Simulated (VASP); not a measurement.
# Cr2O3 (R-3c) in VASP: single point with r2SCAN

Aim: the single point of Cr2O3 with r2SCAN.

Program: VASP 6.6.1. These are calculated values, not measurements. Logs are shortened: lines on timing, memory, paths and dates and some standing lists are left out, and cuts for length are marked.

### Step 1. The cell of the first run

The structure is trigonal, space group R-3c (No. 167). The conventional cell has a = 4.827 Å, b = 4.827 Å, c = 13.264 Å, α = 90.00°, β = 90.00°, γ = 120.00°. Within 2.6 Å of Cr (site symmetry 3) lie 6 O at 1.91 to 1.98 Å and 1 Cr at 2.57 Å. O (site symmetry 2) has 4 Cr at 1.91 to 1.98 Å and 12 O at 2.60 to 2.89 Å within 2.9 Å.

### Step 2. Single point, r2SCAN, collinear spin, ferromagnetic start

Contents of POSCAR:

```
Cr2O3
1.0
    2.4136490400      1.3935209200      4.4213300000
   -2.4136490400      1.3935209200      4.4213300000
    0.0000000000     -2.7870418500      4.4213300000
Cr O
4 6
Direct
    0.3470000000      0.3470000000      0.3470000000
    0.1530000000      0.1530000000      0.1530000000
    0.6530000000      0.6530000000      0.6530000000
    0.8470000000      0.8470000000      0.8470000000
    0.5605000000      0.9395000000      0.2500000000
    0.2500000000      0.5605000000      0.9395000000
    0.9395000000      0.2500000000      0.5605000000
    0.4395000000      0.0605000000      0.7500000000
    0.7500000000      0.4395000000      0.0605000000
    0.0605000000      0.7500000000      0.4395000000
```

Contents of INCAR.step1:

```
  ALGO = Normal
  EDIFF = 1E-4
  ENCUT = 520
  GGA = PE
  ISMEAR = -1
  ISPIN = 2
  LASPH = True
  LCHARG = False
  LMAXMIX = 4
  LREAL = False
  LWAVE = True
  MAGMOM = 3 3 3 3 0 0 0 0 0 0
  NBANDS = 57
  NELM = 150
  PREC = Accurate
  SIGMA = 0.03
```

Contents of INCAR.step2:

```
  ALGO = Normal
  EDIFF = 1E-6
  ENCUT = 520
  ISIF = 2
  ISMEAR = -1
  ISPIN = 2
  ISTART = 1
  LASPH = True
  LCHARG = False
  LMAXMIX = 4
  LMIXTAU = True
  LORBIT = 11
  LREAL = False
  LWAVE = False
  MAGMOM = 3 3 3 3 0 0 0 0 0 0
  METAGGA = R2SCAN
  NBANDS = 57
  NELM = 150
  PREC = Accurate
  SIGMA = 0.03
```

Contents of KPOINTS:

```
k-points
0
Gamma
  4 4 4
```

Potentials or basis: VASP PAW PBE potentials, release 64 (Cr_pv, O).

Started as:

```sh
cat potpaw_PBE.64/Cr_pv/POTCAR potpaw_PBE.64/O/POTCAR > POTCAR
cp INCAR.step1 INCAR
mpirun -np 1 vasp_std > vasp.out
cp INCAR.step2 INCAR
mpirun -np 1 vasp_std > vasp.out
```

OUTCAR:

```text
EDIFF = 1E-6
   ENCUT = 520
   ISIF = 2
   ISMEAR = -1
   ISPIN = 2
   ISTART = 1
   LASPH = True
   LORBIT = 11
   LREAL = False
   METAGGA = R2SCAN
   NELM = 150
   PREC = Accurate

 ion  position               nearest neighbor table
   1  0.347  0.347  0.347-   9 1.91  10 1.91   8 1.91   7 1.98   5 1.98   6 1.98   2 2.57   3 2.81
                             3 2.81   3 2.81
   2  0.153  0.153  0.153-  10 1.91   9 1.91   8 1.91   6 1.98   5 1.98   7 1.98   1 2.57   4 2.81
                             4 2.81   4 2.81
   3  0.653  0.653  0.653-   6 1.91   7 1.91   5 1.91  10 1.98   8 1.98   9 1.98   4 2.57   1 2.81
                             1 2.81   1 2.81
   4  0.847  0.847  0.847-   7 1.91   6 1.91   5 1.91   9 1.98   8 1.98  10 1.98   3 2.57   2 2.81
                             2 2.81   2 2.81
   5  0.560  0.940  0.250-   3 1.91   4 1.91   1 1.98   2 1.98
   6  0.250  0.560  0.940-   3 1.91   4 1.91   2 1.98   1 1.98
   7  0.940  0.250  0.560-   4 1.91   3 1.91   1 1.98   2 1.98
   8  0.440  0.060  0.750-   1 1.91   2 1.91   3 1.98   4 1.98
   9  0.750  0.440  0.060-   1 1.91   2 1.91   4 1.98   3 1.98
  10  0.060  0.750  0.440-   2 1.91   1 1.91   3 1.98   4 1.98

  LATTYP: Found a trigonal (rhomboedric) cell.
 ALAT       =     5.2264482406
 COS(alpha) =     0.5734549265

  Lattice vectors:

 A1 = (   2.4136490400,   1.3935209200,   4.4213300000)
 A2 = (  -2.4136490400,   1.3935209200,   4.4213300000)
 A3 = (   0.0000000000,  -2.7870418500,   4.4213300000)

Analysis of symmetry for initial positions (statically):
=====================================================================
 Subroutine PRICEL returns:
 Original cell was already a primitive cell.

 Routine SETGRP: Setting up the symmetry group for a
 trigonal (rhombohedral) supercell.

 Subroutine GETGRP returns: Found 12 space group operations
 (whereof  6 operations were pure point group operations)
 out of a pool of 12 trial point group operations.

The static configuration has the point symmetry S_6 .
 The point group associated with its full space group is D_3d.

Analysis of symmetry for dynamics (positions and initial velocities):
=====================================================================
 Subroutine PRICEL returns:
 Original cell was already a primitive cell.

 Routine SETGRP: Setting up the symmetry group for a
 trigonal (rhombohedral) supercell.

 Subroutine GETGRP returns: Found 12 space group operations
 (whereof  6 operations were pure point group operations)
 out of a pool of 12 trial point group operations.

The dynamic configuration has the point symmetry S_6 .
 The point group associated with its full space group is D_3d.

Analysis of structural, dynamic, and magnetic symmetry:
=====================================================================
 Subroutine PRICEL returns:
 Original cell was already a primitive cell.

 Routine SETGRP: Setting up the symmetry group for a
 trigonal (rhombohedral) supercell.

 Subroutine GETGRP returns: Found 12 space group operations
 (whereof  6 operations were pure point group operations)
 out of a pool of 12 trial point group operations.

The overall configuration has the point symmetry S_6 .
 The point group associated with its full space group is D_3d.

 Subroutine INISYM returns: Found 12 space group operations
 (whereof  6 operations are pure point group operations),
 and found     1 'primitive' translations

----------------------------------------------------------------------------------------

                                     Primitive cell

  volume of cell :      89.2261

  direct lattice vectors                    reciprocal lattice vectors
     2.413649040  1.393520920  4.421330000     0.207155221  0.119601123  0.075392096
    -2.413649040  1.393520920  4.421330000    -0.207155221  0.119601123  0.075392096
     0.000000000 -2.787041850  4.421330000     0.000000000 -0.239202245  0.075392095

  length of vectors
     5.226448241  5.226448241  5.226448244     0.250802078  0.250802078  0.250802077

  position of ions in fractional coordinates (direct lattice)
     0.347000000  0.347000000  0.347000000
     0.153000000  0.153000000  0.153000000
     0.653000000  0.653000000  0.653000000
     0.847000000  0.847000000  0.847000000
[... 72 lines left out ...]
   ICHARG =      0    charge: 1-file 2-atom 10-const
   ISPIN  =      2    spin polarized calculation?
   LNONCOLLINEAR =      F non collinear calculations
   LSORBIT =      F    spin-orbit coupling
   LASPH  =      T    aspherical Exc in radial PAW
   ENCUT  =  520.0 eV  38.22 Ry    6.18 a.u.   9.72  9.72  9.72*2*pi/ulx,y,z
   NELM   =    150;   NELMIN=  2; NELMDL=  0     # of ELM steps
   EDIFF  = 0.1E-05   stopping-criterion for ELM
   LREAL  =      F    real-space projection
   EDIFFG = 0.1E-04   stopping-criterion for IOM
   NSW    =      0    number of steps for IOM
   IBRION =     -1    ionic relax: 0-MD 1-quasi-New 2-CG
   NFREE  =      0    steps in history (QN), initial steepest desc. (CG)
   ISIF   =      2    stress and relaxation
   ISYM   =      2    0-nonsym 1-usesym 2-fastsym
   POTIM  = 0.5000    time-step for ionic-motion
   TEBEG  =    0.0;   TEEND  =   0.0 temperature during run
   PSTRESS=    0.0 pullay stress
   NELECT =      84.0000    total number of electrons
   NUPDOWN=      -1.0000    fix difference up-down
   EMIN   =  10.00;   EMAX   =-10.00  energy-range for DOS
   EFERMI =   0.00;   METHOD = LEGACY
   ISMEAR =    -1;   SIGMA  =   0.03  broadening in eV -4-tet -1-fermi 0-gaus
   EFERMI_NEDOS =   21; number of points for ismear=-14 and -15
   IALGO  =     38    algorithm
   IMIX   =      4    mixing-type and parameters
     AMIX     =   0.40;   BMIX     =  1.00
     AMIX_MAG =   1.60;   BMIX_MAG =  1.00
  volume/ion in A,a.u.               =       8.92        60.21
  Fermi-wavevector in a.u.,A,eV,Ry     =   1.604491  3.032049 35.026728  2.574392
  Thomas-Fermi vector in A             =   2.700987
   LORBIT       =     11    0 simple, 1 ext, 2 COOP (PROOUT), +10 PAW based schemes
   METAGGA = R2SCAN    functional components
   LHFCALC =     F    Hartree Fock is set to
   AEXX    =    0.0000 exact exchange contribution
   IVDW    =     0    specifies the selected vdW correction
   LEPSILON=     F    determine dielectric tensor
   LRPA    =     F    only Hartree local field effects (RPA)
 spin polarized calculation
  energy-cutoff  :      520.00
  volume of cell :       89.23
 maximum number of plane-waves:      2422
 NGX is ok and might be reduce to    40

 number of electron      84.0000017 magnetization      12.0000001

 Free energy of the ion-electron system (eV)
  ---------------------------------------------------
  ext. energy  EPLUGINS =         0.00000000
  ---------------------------------------------------
  free energy    TOTEN  =      -119.34640480 eV

  energy without entropy =     -119.34640479  energy(sigma->0) =     -119.34640480

 E-fermi :   8.5264     XC(G=0): -13.3838

 val. band max:        8.0490645444   @ k =   0.0000   0.0000   0.0000
 cond. band min:       9.1470283586   @ k =   0.0000   0.0000   0.0000
 fundamental gap:      1.0979638142
 Fermi energy:         8.5264457279

 spin component 1

 k-point     1 :       0.0000    0.0000    0.0000
  band No.  band energies     occupation
      1     -38.4639      1.00000
      2     -38.3928      1.00000
      3     -38.3928      1.00000
      4     -38.3893      1.00000
      5     -38.3512      1.00000
      6     -38.3512      1.00000
[... 730 lines left out ...]
     53      10.8457      0.00000
     54      10.8457      0.00000
 Fermi energy:         8.5264457279

 spin component 2

 k-point     1 :       0.0000    0.0000    0.0000
  band No.  band energies     occupation
      1     -34.7825      1.00000
      2     -34.7064      1.00000
      3     -34.7064      1.00000
      4     -34.6775      1.00000
      5     -34.6472      1.00000
      6     -34.6472      1.00000
[... 730 lines left out ...]
     53      13.1107      0.00000
     54      13.1107      0.00000
 [bands above 54 left out]

------------------------ aborting loop because EDIFF is reached ----------------------------------------

  FORCE on cell =-STRESS in cart. coord.  units (eV):
  Direction    XX          YY          ZZ          XY          YZ          ZX
  --------------------------------------------------------------------------------------
  -------------------------------------------------------------------------------------
  Total       15.1355192     15.1355193     15.2279631     -0.0000000     -0.0000000      0.0000000
  in kB      271.7791340    271.7791341    273.4390915     -0.0000000     -0.0000002      0.0000000
  external PRESSURE =     272.3324532 kB  Pullay stress =       0.0000000 kB

 VOLUME and BASIS-vectors are now :
 -----------------------------------------------------------------------------
  energy-cutoff  :      520.00
  volume of cell :       89.23
      direct lattice vectors                 reciprocal lattice vectors
     2.413649040  1.393520920  4.421330000     0.207155221  0.119601123  0.075392096
    -2.413649040  1.393520920  4.421330000    -0.207155221  0.119601123  0.075392096
     0.000000000 -2.787041850  4.421330000     0.000000000 -0.239202245  0.075392095

 POSITION                                       TOTAL-FORCE (eV/Angst)
 -----------------------------------------------------------------------------------
      0.00000     -0.00000      4.60260        -0.000000     -0.000000      0.745196
      0.00000     -0.00000      2.02939        -0.000000      0.000000     -0.745196
      0.00000     -0.00000      8.66139        -0.000000      0.000000     -0.745196
      0.00000     -0.00000     11.23460        -0.000000     -0.000000      0.745196
     -0.91477      1.39352      7.73733        -0.383715      0.000000      0.000000
     -0.74944     -1.48898      7.73733         0.191858     -0.332307     -0.000000
      1.66421      0.09546      7.73733         0.191858      0.332307     -0.000000
      0.91477     -1.39352      5.52666         0.383715      0.000000      0.000000
      0.74944      1.48898      5.52666        -0.191858      0.332307     -0.000000
     -1.66421     -0.09546      5.52666        -0.191858     -0.332307     -0.000000
 -----------------------------------------------------------------------------------
    total drift:                               -0.000000      0.000000      0.000000

  FREE ENERGIE OF THE ION-ELECTRON SYSTEM (eV)
  ---------------------------------------------------
  free  energy   TOTEN  =      -119.3464047972 eV

  energy  without entropy=     -119.3464047940  energy(sigma->0) =     -119.34640480

 total charge

# of ion       s       p       d       tot
------------------------------------------
    1        0.450   6.404   4.147  11.001
    2        0.450   6.404   4.147  11.001
    3        0.450   6.404   4.147  11.001
    4        0.450   6.404   4.147  11.001
    5        1.566   3.589   0.000   5.155
    6        1.566   3.589   0.000   5.155
    7        1.566   3.589   0.000   5.155
    8        1.566   3.589   0.000   5.155
    9        1.566   3.589   0.000   5.155
   10        1.566   3.589   0.000   5.155
--------------------------------------------------
tot         11.197  47.151  16.588  74.936

 magnetization (x)

# of ion       s       p       d       tot
------------------------------------------
    1        0.052   0.033   2.797   2.882
    2        0.052   0.033   2.797   2.882
    3        0.052   0.033   2.797   2.882
    4        0.052   0.033   2.797   2.882
    5       -0.000   0.023   0.000   0.023
    6       -0.000   0.023   0.000   0.023
    7       -0.000   0.023   0.000   0.023
    8       -0.000   0.023   0.000   0.023
    9       -0.000   0.023   0.000   0.023
   10       -0.000   0.023   0.000   0.023
--------------------------------------------------
tot          0.208   0.270  11.188  11.665
```

Run time: 11 min. Hardware: 1 thread of Intel Xeon (Emerald Rapids), shared host; peak memory 0.37 GiB.

What came out:

```
Free energy                                           : -119.3464 eV
Pressure                                              : 27.2 GPa
Largest force                                         : 0.745 eV/Å
Band gap on the k mesh                                : 1.10 eV
Net moment                                            : 12.00 μB per cell
Site moments                                          : Cr +2.88; O +0.02 μB
Valence electrons inside the program's atomic spheres : Cr 11.00; O 5.16
```

Forces in eV/Å, atoms in the order of the input:
```
Cr   0.000  0.000  0.745
Cr   0.000  0.000 -0.745
Cr   0.000  0.000 -0.745
Cr   0.000  0.000  0.745
O   -0.384  0.000  0.000
O    0.192 -0.332  0.000
O    0.192  0.332  0.000
O    0.384  0.000  0.000
O   -0.192  0.332  0.000
O   -0.192 -0.332  0.000
```

Stress tensor (GPa, compression positive):
```
27.18  0.00  0.00
 0.00 27.18  0.00
 0.00  0.00 27.34
```

Levels at points of the mesh, in eV from the valence-band top:
Spin up:
```csv
k point,band 46,band 47,band 48,band 49,band 50,band 51
"(0.00, 0.00, 0.00)",-0.28,-0.28,0.00,1.10,1.11,1.12
"(0.50, 0.00, 0.00)",-0.74,-0.51,-0.51,1.11,1.11,1.11
"(0.50, 0.50, 0.00)",-0.50,-0.39,-0.34,1.11,1.11,1.11
"(0.50, 0.50, 0.50)",-0.79,-0.79,-0.79,1.11,1.11,1.11
```
Spin down:
| k point | band 33 | band 34 | band 35 | band 36 | band 37 | band 38 | band 39 | band 40 |
| --- | --- | --- | --- | --- | --- | --- | --- | --- |
| (0.00, 0.00, 0.00) | -3.83 | -2.99 | -2.99 | -2.89 | 1.56 | 2.17 | 2.17 | 2.53 |
| (0.50, 0.00, 0.00) | -4.20 | -4.20 | -3.17 | -3.17 | 1.67 | 1.67 | 2.64 | 2.64 |
| (0.50, 0.50, 0.00) | -4.01 | -3.95 | -3.72 | -3.17 | 1.57 | 1.79 | 2.06 | 2.14 |
| (0.50, 0.50, 0.50) | -3.72 | -3.72 | -3.72 | -3.72 | 2.72 | 2.72 | 2.72 | 2.72 |

Caveat: the cell stands under pressure; the PAW data sets were made with another functional, which shifts forces and pressure a little; the run started ferromagnetic, and an antiferromagnetic order may lie lower in energy.
